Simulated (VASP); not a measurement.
A run of VASP 6.6.1 is set up as follows.

POSCAR

```
LiB3Pd
1.0
   -3.5818187200     -3.5818187200      0.0000000000
    3.5818187200     -3.5818187200      0.0000000000
   -1.7909093600     -1.7909093600      4.5533433300
Li B Pd
2 6 2
Direct
    0.8740000000      0.5000000000      0.2520000000
    0.3740000000      0.0000000000      0.2520000000
    0.9980000000      0.2500000000      0.5040000000
    0.4980000000      0.7500000000      0.5040000000
    0.9980000000      0.7500000000      0.5040000000
    0.4980000000      0.2500000000      0.5040000000
    0.6090000000      0.0000000000      0.7820000000
    0.1090000000      0.5000000000      0.7820000000
    0.0000000000      0.0000000000      0.0000000000
    0.5000000000      0.5000000000      0.0000000000
```

The input INCAR.step1:

```
SYSTEM = LiB3Pd
PREC     = Accurate       ! precision mode
ENCUT    = 520            ! plane-wave cutoff, eV
ISMEAR   = -5             ! smearing method
SIGMA    = 0.1            ! smearing width, eV
LREAL    = .FALSE.        ! projectors in reciprocal space
LASPH    = .TRUE.         ! aspherical terms in the spheres
NELM     = 150            ! most SCF steps
ISPIN    = 2              ! spin polarisation
MAGMOM   = 0 0 0 0 0 0 0 0 1 1 ! initial moments
LMAXMIX  = 4              ! l up to which the mixer works
GGA      = PE             ! functional
ALGO     = Normal         ! electronic algorithm
EDIFF    = 1E-4           ! SCF threshold, eV
LWAVE    = .TRUE.         ! write WAVECAR
LCHARG   = .FALSE.        ! write CHGCAR
```

Contents of INCAR.step2:

```
SYSTEM = LiB3Pd
PREC     = Accurate       ! precision mode
ENCUT    = 520            ! plane-wave cutoff, eV
EDIFF    = 1E-6           ! SCF threshold, eV
ISMEAR   = -1             ! smearing method
SIGMA    = 0.1            ! smearing width, eV
LREAL    = .FALSE.        ! projectors in reciprocal space
LASPH    = .TRUE.         ! aspherical terms in the spheres
NELM     = 150            ! most SCF steps
ALGO     = Normal         ! electronic algorithm
ISIF     = 2              ! what is computed and relaxed
LWAVE    = .FALSE.        ! write WAVECAR
LCHARG   = .FALSE.        ! write CHGCAR
ISPIN    = 2              ! spin polarisation
MAGMOM   = 0 0 0 0 0 0 0 0 1 1 ! initial moments
LORBIT   = 10             ! projections on sites
LMAXMIX  = 4              ! l up to which the mixer works
METAGGA  = R2SCAN         ! meta-GGA
LMIXTAU  = .TRUE.       
ISTART   = 1
```

File KPOINTS:

```
Automatic mesh
0
G
  4 4 4
  0 0 0
```

Potentials or basis: VASP PAW PBE potentials, release 64 (Li_sv, B, Pd).

The run is started by

```console
$ cat potpaw_PBE.64/Li_sv/POTCAR potpaw_PBE.64/B/POTCAR potpaw_PBE.64/Pd/POTCAR > POTCAR
$ cp INCAR.step1 INCAR
$ mpirun -np 1 vasp_std > vasp.out
$ cp INCAR.step2 INCAR
$ mpirun -np 1 vasp_std > vasp.out
```

(1) What does it give for the band gap on the k mesh?

(2) Estimate the net moment.

(3) What does it give for the largest force?

Results:

(1) zero (filled and empty bands overlap).

(2) 0.00 μB per cell.

(3) 2.848 eV/Å.

Caveat: the PAW data sets were made with another functional, which shifts forces and pressure a little.

The r2SCAN single point behind this (10 atoms in its input) needed 6.3 min (wall time) on one MPI rank of Intel Xeon Platinum 8488C (Sapphire Rapids). The host was shared, so the time is rough.
